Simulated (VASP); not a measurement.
## BeSe2: single point with PBE

The system is BeSe2.

```xyz
3
Lattice="-1.6058 1.6058 5.4485 1.6058 -1.6058 5.4485 1.6058 1.6058 -5.4485" Properties=species:S:1:pos:R:3 pbc="T T T"
Be    0.0000    0.0000    0.0000
Se    0.0000    0.0000    4.1670
Se    0.0000    0.0000    6.7299
```

```yaml
Program: VASP 6.6.1
Task: single point
Functional: PBE
Potentials_or_basis: VASP PAW PBE potentials, release 64 (Be, Se)
Cutoff: 520 eV
k_mesh: 18 × 18 × 18
Occupations: gaussian, width 0.1 eV
Spin: no spin polarisation
```

```json
{
 "Pressure": "0.0 GPa",
 "Largest force": "0.007 eV/Å",
 "Band gap on the k mesh": "zero (bands 7 and 8 overlap by 2.10 eV)"
}
```

Forces on the atoms (eV/Å):
```
Be   0.000  0.000  0.000
Se   0.000  0.000 -0.007
Se   0.000  0.000  0.007
```

Levels at points of the mesh, in eV from the Fermi level:
```tsv
k point	band 5	band 6	band 7	band 8	band 9	band 10
(0.00, 0.00, 0.00)	-1.89	0.04	0.04	0.66	1.50	4.80
(0.50, 0.00, 0.00)	-4.30	-0.49	-0.06	1.14	3.60	3.81
(0.50, 0.50, 0.00)	-3.93	-3.80	-3.06	-1.02	0.52	2.17
(0.50, 0.50, 0.50)	-2.15	-2.05	0.63	0.63	1.60	4.08
```

It took 11 min on 1 thread of Intel(R) Xeon(R) Platinum 8375C CPU @ 2.90GHz (Ice Lake), with other jobs on the host, peak memory 0.58 GiB.
